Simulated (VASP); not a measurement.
Set up this calculation in VASP 6.6.1, as the native input.

```
Task                   : single point
Functional             : PBE
Potentials or basis    : VASP PAW PBE potentials, release 64 (Ga_d, Sn_d, O)
Cutoff                 : 600 eV
k mesh                 : 3 × 3 × 3
Occupations            : gaussian, width 0.15 eV
Spin                   : no spin polarisation
Dipole correction      : no
Further INCAR settings : ALGO = Normal; EDIFF = 1e-06; NBANDS = 34
```

The structure of Ga2SnO2 lies in POSCAR:

```
Ga2SnO2
1.0
    2.7291832724      1.5756946970      3.5145200303
   -2.7291832724      1.5756946970      3.5145200303
    0.0000000000     -3.1513893940      3.5145200303
Ga Sn O
2 1 2
Direct
    0.8734171473      0.8734171473      0.8734171473
    0.1265828527      0.1265828527      0.1265828527
    0.5000000000      0.5000000000      0.5000000000
    0.2975095814      0.2975095814      0.2975095814
    0.7024904186      0.7024904186      0.7024904186
```

The cell was generated, and may not be a known phase.

These files were run (other wordings do the same):

INCAR

```
SYSTEM = Ga2SnO2
ALGO = Normal ; EDIFF = 1E-6
ENCUT = 600 ; GGA = PE
GGA_COMPAT = .FALSE. ; ISIF = 2
ISMEAR = 0 ; LASPH = .TRUE.
LCHARG = .FALSE. ; LREAL = .FALSE.
LWAVE = .FALSE. ; NBANDS = 34
NELM = 120 ; PREC = Accurate
SIGMA = 0.15
```

KPOINTS

```
k-points
0
G
  3 3 3
  0 0 0
```

Potentials or basis: VASP PAW PBE potentials, release 64 (Ga_d, Sn_d, O).

The run is started by

```bash
$ cat potpaw_PBE.64/Ga_d/POTCAR potpaw_PBE.64/Sn_d/POTCAR potpaw_PBE.64/O/POTCAR > POTCAR
$ mpirun -np 1 vasp_std > vasp.out
```

Results of the run:

```
Pressure               : 0.5 GPa
Largest force          : 0.018 eV/Å
Band gap on the k mesh : zero (bands 26 and 27 overlap by 1.37 eV)
```

Caveat: the k points lie up to 0.49 Å⁻¹ apart, too coarse for converged energies and pressures of a metal; spin-orbit coupling is left out, which moves the levels of the heavy elements.

Run time: 42 s on 1 thread of Intel Xeon 8481C (shared host), peak memory 0.24 GiB.
